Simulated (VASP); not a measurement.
# WF2 (P4_2/mnm) in VASP: single point with PBE+U

Aim: the single point of WF2 with PBE+U.

Program: VASP 6.6.1. These are calculated values, not measurements. Logs are shortened: lines on timing, memory, paths and dates and some standing lists are left out, and cuts for length are marked.

### Step 1. The cell of the first run

The structure is tetragonal, space group P4_2/mnm (No. 136). Conventional cell: a = 4.653 Å, b = 4.653 Å, c = 3.071 Å, α = 90.00°, β = 90.00°, γ = 90.00°. W (site symmetry mmm) has 6 F at 2.00 to 2.01 Å within 2.7 Å. Within 2.7 Å of F (site symmetry m2m) lie 3 W at 2.00 to 2.01 Å and 1 F at 2.57 Å.

### Step 2. Single point, PBE+U, collinear spin

INCAR reads:

```
SYSTEM = WF2
PREC = Accurate
ENCUT = 600
EDIFF = 1E-6
ISMEAR = 0
SIGMA = 0.1
LREAL = .FALSE.
LASPH = .TRUE.
NELM = 200
ALGO = Normal
ISIF = 2
LWAVE = .FALSE.
LCHARG = .FALSE.
ISPIN = 2
MAGMOM = 1 1 0 0 0 0
LORBIT = 11
LMAXMIX = 4
LDAU = .TRUE.
LDAUTYPE = 2
LDAUL = 2 -1
LDAUU = 6.2 0
LDAUJ = 0 0
LDAUPRINT = 1
GGA = PE
NBANDS = 41
GGA_COMPAT = .FALSE.
```

KPOINTS reads:

```
regular mesh
0
G
  4 4 6
  0 0 0
```

POSCAR reads:

```
WF2
1.0
    4.6530000000      0.0000000000      0.0000000000
    0.0000000000      4.6530000000      0.0000000000
    0.0000000000      0.0000000000      3.0709800000
W F
2 4
Direct
    0.0000000000      0.0000000000      0.0000000000
    0.5000000000      0.5000000000      0.5000000000
    0.3050000000      0.3050000000      0.0000000000
    0.6950000000      0.6950000000      0.0000000000
    0.8050000000      0.1950000000      0.5000000000
    0.1950000000      0.8050000000      0.5000000000
```

Potentials or basis: VASP PAW PBE potentials, release 64 (W_sv, F).

On the command line:

```bash
cat potpaw_PBE.64/W_sv/POTCAR potpaw_PBE.64/F/POTCAR > POTCAR
mpirun -np 1 vasp_std > vasp.out
```

OUTCAR:

```text
SYSTEM = WF2
   PREC = Accurate
   ENCUT = 600
   EDIFF = 1E-6
   ISMEAR = 0
   LREAL = .FALSE.
   LASPH = .TRUE.
   NELM = 200
   ISIF = 2
   ISPIN = 2
   LORBIT = 11
   GGA = PE

 ion  position               nearest neighbor table
   1  0.000  0.000  0.000-   5 2.00   6 2.00   5 2.00   6 2.00   3 2.01   4 2.01
   2  0.500  0.500  0.500-   3 2.00   4 2.00   3 2.00   4 2.00   5 2.01   6 2.01
   3  0.305  0.305  0.000-   2 2.00   2 2.00   1 2.01
   4  0.695  0.695  0.000-   2 2.00   2 2.00   1 2.01
   5  0.805  0.195  0.500-   1 2.00   1 2.00   2 2.01
   6  0.195  0.805  0.500-   1 2.00   1 2.00   2 2.01

  LATTYP: Found a simple tetragonal cell.
 ALAT       =     4.6530000000
 C/A-ratio  =     0.6600000000

  Lattice vectors:

 A1 = (   4.6530000000,   0.0000000000,   0.0000000000)
 A2 = (   0.0000000000,   4.6530000000,   0.0000000000)
 A3 = (   0.0000000000,   0.0000000000,   3.0709800000)

Analysis of symmetry for initial positions (statically):
=====================================================================
 Subroutine PRICEL returns:
 Original cell was already a primitive cell.

 Routine SETGRP: Setting up the symmetry group for a
 simple tetragonal supercell.

 Subroutine GETGRP returns: Found 16 space group operations
 (whereof  8 operations were pure point group operations)
 out of a pool of 16 trial point group operations.

The static configuration has the point symmetry D_2h.
 The point group associated with its full space group is D_4h.

Analysis of symmetry for dynamics (positions and initial velocities):
=====================================================================
 Subroutine PRICEL returns:
 Original cell was already a primitive cell.

 Routine SETGRP: Setting up the symmetry group for a
 simple tetragonal supercell.

 Subroutine GETGRP returns: Found 16 space group operations
 (whereof  8 operations were pure point group operations)
 out of a pool of 16 trial point group operations.

The dynamic configuration has the point symmetry D_2h.
 The point group associated with its full space group is D_4h.

Analysis of structural, dynamic, and magnetic symmetry:
=====================================================================
 Subroutine PRICEL returns:
 Original cell was already a primitive cell.

 Routine SETGRP: Setting up the symmetry group for a
 simple tetragonal supercell.

 Subroutine GETGRP returns: Found 16 space group operations
 (whereof  8 operations were pure point group operations)
 out of a pool of 16 trial point group operations.

The overall configuration has the point symmetry D_2h.
 The point group associated with its full space group is D_4h.

 Subroutine INISYM returns: Found 16 space group operations
 (whereof  8 operations are pure point group operations),
 and found     1 'primitive' translations

----------------------------------------------------------------------------------------

                                     Primitive cell

  volume of cell :      66.4880

  direct lattice vectors                    reciprocal lattice vectors
     4.653000000  0.000000000  0.000000000     0.214915109  0.000000000  0.000000000
     0.000000000  4.653000000  0.000000000     0.000000000  0.214915109  0.000000000
     0.000000000  0.000000000  3.070980000     0.000000000  0.000000000  0.325628952

  length of vectors
     4.653000000  4.653000000  3.070980000     0.214915109  0.214915109  0.325628952

  position of ions in fractional coordinates (direct lattice)
     0.000000000  0.000000000  0.000000000
     0.500000000  0.500000000  0.500000000
     0.305000000  0.305000000  0.000000000
[... 153 lines left out ...]
  o =  0.1602  v =  0.8440 -0.0000 -0.5363  0.0000 -0.0000  0.0000  0.0000  0.0000  0.0000  0.0000      0.0000  0.0000  0.0000  0.0000  0.0000  0.0000  0.0000  0.0000  0.0000  0.0000
  o =  0.6616  v =  0.0000  0.0000  0.0000  0.0000  0.0000 -0.5643  0.0000 -0.8256  0.0000  0.0000      0.0000  0.0000  0.0000  0.0000  0.0000  0.0000  0.0000  0.0000  0.0000  0.0000
  o =  0.8132  v =  0.5363  0.0000  0.8440  0.0000  0.0000  0.0000  0.0000  0.0000  0.0000  0.0000      0.0000  0.0000  0.0000  0.0000  0.0000  0.0000  0.0000  0.0000  0.0000  0.0000
  o =  0.8422  v =  0.0000 -0.0000  0.0000  0.0000 -1.0000  0.0000  0.0000  0.0000  0.0000  0.0000      0.0000  0.0000  0.0000  0.0000  0.0000  0.0000  0.0000  0.0000  0.0000  0.0000
  o =  0.8458  v =  0.0000  0.7071  0.0000  0.7071 -0.0000  0.0000  0.0000  0.0000  0.0000  0.0000      0.0000  0.0000  0.0000  0.0000  0.0000  0.0000  0.0000  0.0000  0.0000  0.0000

atom =   2  type =  1  l = 2

 onsite density matrix

spin component  1

  0.3480  0.0000 -0.2956  0.0000 -0.0000
  0.0000  0.4983  0.0000 -0.3475  0.0000
 -0.2956  0.0000  0.6253  0.0000 -0.0000
  0.0000 -0.3475  0.0000  0.4983  0.0000
 -0.0000  0.0000 -0.0000  0.0000  0.8422

spin component  2

  0.3114  0.0000 -0.2393  0.0000  0.0000
  0.0000  0.0842  0.0000  0.0472  0.0000
 -0.2393  0.0000  0.4980  0.0000 -0.0000
  0.0000  0.0472  0.0000  0.0842  0.0000
  0.0000  0.0000 -0.0000  0.0000  0.0288

 occupancies and eigenvectors

  o =  0.0288  v =  0.0000  0.0000  0.0000  0.0000  0.0000  0.0000 -0.0000  0.0000  0.0000  1.0000      0.0000  0.0000  0.0000  0.0000  0.0000  0.0000  0.0000  0.0000  0.0000  0.0000
  o =  0.0371  v =  0.0000  0.0000  0.0000  0.0000  0.0000  0.0000  0.7071  0.0000 -0.7071  0.0000      0.0000  0.0000  0.0000  0.0000  0.0000  0.0000  0.0000  0.0000  0.0000  0.0000
  o =  0.1314  v =  0.0000  0.0000  0.0000  0.0000  0.0000  0.0000  0.7071  0.0000  0.7071  0.0000      0.0000  0.0000  0.0000  0.0000  0.0000  0.0000  0.0000  0.0000  0.0000  0.0000
  o =  0.1478  v =  0.0000  0.0000  0.0000  0.0000  0.0000 -0.8256  0.0000 -0.5643  0.0000  0.0000      0.0000  0.0000  0.0000  0.0000  0.0000  0.0000  0.0000  0.0000  0.0000  0.0000
  o =  0.1508  v =  0.0000  0.7071 -0.0000  0.7071 -0.0000  0.0000  0.0000  0.0000  0.0000  0.0000      0.0000  0.0000  0.0000  0.0000  0.0000  0.0000  0.0000  0.0000  0.0000  0.0000
  o =  0.1602  v = -0.8440 -0.0000 -0.5363 -0.0000 -0.0000  0.0000  0.0000  0.0000  0.0000  0.0000      0.0000  0.0000  0.0000  0.0000  0.0000  0.0000  0.0000  0.0000  0.0000  0.0000
  o =  0.6616  v =  0.0000  0.0000  0.0000  0.0000  0.0000 -0.5643  0.0000  0.8256  0.0000 -0.0000      0.0000  0.0000  0.0000  0.0000  0.0000  0.0000  0.0000  0.0000  0.0000  0.0000
  o =  0.8132  v = -0.5363  0.0000  0.8440  0.0000  0.0000  0.0000  0.0000  0.0000  0.0000  0.0000      0.0000  0.0000  0.0000  0.0000  0.0000  0.0000  0.0000  0.0000  0.0000  0.0000
  o =  0.8422  v =  0.0000 -0.0000 -0.0000  0.0000  1.0000  0.0000  0.0000  0.0000  0.0000  0.0000      0.0000  0.0000  0.0000  0.0000  0.0000  0.0000  0.0000  0.0000  0.0000  0.0000
  o =  0.8458  v =  0.0000  0.7071 -0.0000 -0.7071  0.0000  0.0000  0.0000  0.0000  0.0000  0.0000      0.0000  0.0000  0.0000  0.0000  0.0000  0.0000  0.0000  0.0000  0.0000  0.0000

 number of electron      55.9999987 magnetization       4.3946818

 Free energy of the ion-electron system (eV)
  ---------------------------------------------------
  ext. energy  EPLUGINS =         0.00000000
  ---------------------------------------------------
  free energy    TOTEN  =       -24.60219456 eV

  energy without entropy =      -24.59560040  energy(sigma->0) =      -24.59889748

 E-fermi :   9.7909     XC(G=0): -11.6949

 val. band max:        9.7556686314   @ k =   0.2500   0.0000   0.5000
 cond. band min:       9.8099165243   @ k =   0.5000   0.0000   0.5000
 fundamental gap:      0.0542478929
 Fermi energy:         9.7908616729

 spin component 1

 k-point     1 :       0.0000    0.0000    0.0000
  band No.  band energies     occupation
      1     -65.6400      1.00000
      2     -65.6321      1.00000
      3     -30.8674      1.00000
      4     -30.8674      1.00000
      5     -30.1107      1.00000
      6     -30.0624      1.00000
[... 1021 lines left out ...]
     39      17.1434      0.00000
     40      17.1434      0.00000
 Fermi energy:         9.7908616729

 spin component 2

 k-point     1 :       0.0000    0.0000    0.0000
  band No.  band energies     occupation
      1     -64.8018      1.00000
      2     -64.7939      1.00000
      3     -29.4888      1.00000
      4     -29.4888      1.00000
      5     -29.1122      1.00000
      6     -29.0637      1.00000
[... 1021 lines left out ...]
     39      18.0199      0.00000
     40      18.0199      0.00000
 [bands above 40 left out]

------------------------ aborting loop because EDIFF is reached ----------------------------------------

  FORCE on cell =-STRESS in cart. coord.  units (eV):
  Direction    XX          YY          ZZ          XY          YZ          ZX
  --------------------------------------------------------------------------------------
  -------------------------------------------------------------------------------------
  Total       25.7405913     25.7405913     42.4714223     -0.0000000      0.0000000      0.0000000
  in kB      620.2774711    620.2774711   1023.4444946     -0.0000000      0.0000000      0.0000000
  external PRESSURE =     754.6664789 kB  Pullay stress =       0.0000000 kB

 VOLUME and BASIS-vectors are now :
 -----------------------------------------------------------------------------
  energy-cutoff  :      600.00
  volume of cell :       66.49
      direct lattice vectors                 reciprocal lattice vectors
     4.653000000  0.000000000  0.000000000     0.214915109  0.000000000  0.000000000
     0.000000000  4.653000000  0.000000000     0.000000000  0.214915109  0.000000000
     0.000000000  0.000000000  3.070980000     0.000000000  0.000000000  0.325628952

 POSITION                                       TOTAL-FORCE (eV/Angst)
 -----------------------------------------------------------------------------------
      0.00000      0.00000      0.00000         0.000000      0.000000      0.000000
      2.32650      2.32650      1.53549         0.000000      0.000000      0.000000
      1.41916      1.41916      0.00000        -1.302674     -1.302674      0.000000
      3.23384      3.23384      0.00000         1.302674      1.302674     -0.000000
      3.74566      0.90734      1.53549        -1.302674      1.302674     -0.000000
      0.90734      3.74566      1.53549         1.302674     -1.302674      0.000000
 -----------------------------------------------------------------------------------
    total drift:                                0.000000     -0.000000     -0.000000

  FREE ENERGIE OF THE ION-ELECTRON SYSTEM (eV)
  ---------------------------------------------------
  free  energy   TOTEN  =       -24.6021945614 eV

  energy  without entropy=      -24.5956004017  energy(sigma->0) =      -24.59889748

 total charge

# of ion       s       p       d       tot
------------------------------------------
    1        2.229   6.234   3.764  12.228
    2        2.229   6.234   3.764  12.228
    3        1.737   4.475   0.000   6.213
    4        1.737   4.475   0.000   6.213
    5        1.737   4.475   0.000   6.213
    6        1.737   4.475   0.000   6.213
--------------------------------------------------
tot         11.408  30.370   7.527  49.305

 magnetization (x)

# of ion       s       p       d       tot
------------------------------------------
    1        0.030   0.013   1.788   1.831
    2        0.030   0.013   1.788   1.831
    3        0.004   0.045   0.000   0.049
    4        0.004   0.045   0.000   0.049
    5        0.004   0.045   0.000   0.049
    6        0.004   0.045   0.000   0.049
--------------------------------------------------
tot          0.077   0.205   3.576   3.858
```

Run time: 4.1 min. Hardware: 1 thread of Oxide Virtual Turin-like, shared host; peak memory 0.26 GiB.

Results:

| Item | Value |
| --- | --- |
| Free energy | -24.6022 eV |
| Pressure | 75.5 GPa |
| Largest force | 1.842 eV/Å |
| Net moment | 4.39 μB per cell |
| Site moments | W +1.83; F +0.05 μB |
| Valence electrons inside the program's atomic spheres | W 12.23; F 6.21 |

Forces on the atoms (eV/Å):
```
W    0.000  0.000  0.000
W    0.000  0.000  0.000
F   -1.303 -1.303  0.000
F    1.303  1.303  0.000
F   -1.303  1.303  0.000
F    1.303 -1.303  0.000
```

Levels at points of the mesh, in eV from the Fermi level:
Spin up:
```csv
k point,band 28,band 29,band 30,band 31,band 32,band 33
"(0.00, 0.00, 0.00)",-3.18,-3.18,-1.65,-1.41,2.68,4.49
"(0.50, 0.00, 0.00)",-2.93,-2.46,-2.46,1.02,1.02,4.09
"(0.50, 0.50, 0.00)",-3.14,-2.40,-2.40,1.58,1.58,2.86
"(0.00, 0.00, 0.50)",-3.09,-1.77,-1.77,3.30,3.30,4.58
"(0.50, 0.00, 0.50)",-2.44,-1.49,-1.49,3.35,3.35,4.24
"(0.50, 0.50, 0.50)",-3.19,-1.55,-1.55,3.35,3.35,4.25
```
Spin down:
```csv
k point,band 24,band 25,band 26,band 27,band 28,band 29
"(0.00, 0.00, 0.00)",-8.73,-2.21,-1.93,-0.52,2.89,2.99
"(0.50, 0.00, 0.00)",-9.19,-1.66,-1.66,1.69,1.69,3.04
"(0.50, 0.50, 0.00)",-9.68,-1.83,-1.83,2.55,2.55,3.12
"(0.00, 0.00, 0.50)",-9.47,-0.11,-0.11,1.73,1.73,2.10
"(0.50, 0.00, 0.50)",-9.45,0.02,0.02,1.41,1.41,2.74
"(0.50, 0.50, 0.50)",-9.21,0.23,0.23,1.84,1.84,2.38
```

Eigenvalues of the final occupation matrices:
```
    site  spin  trace               eigenvalues
site 1 d     1   2.81  0.15 0.16 0.81 0.84 0.85
site 1 d     2   1.01  0.03 0.04 0.13 0.15 0.66
site 2 d     1   2.81  0.15 0.16 0.81 0.84 0.85
site 2 d     2   1.01  0.03 0.04 0.13 0.15 0.66
```

Caveat: the stress differs along the axes, from 62 to 102 GPa; spin-orbit coupling is left out, which moves the levels of the heavy elements; forces of over 1 eV/Å act on the atoms, so gaps and moduli don't describe the material at rest.
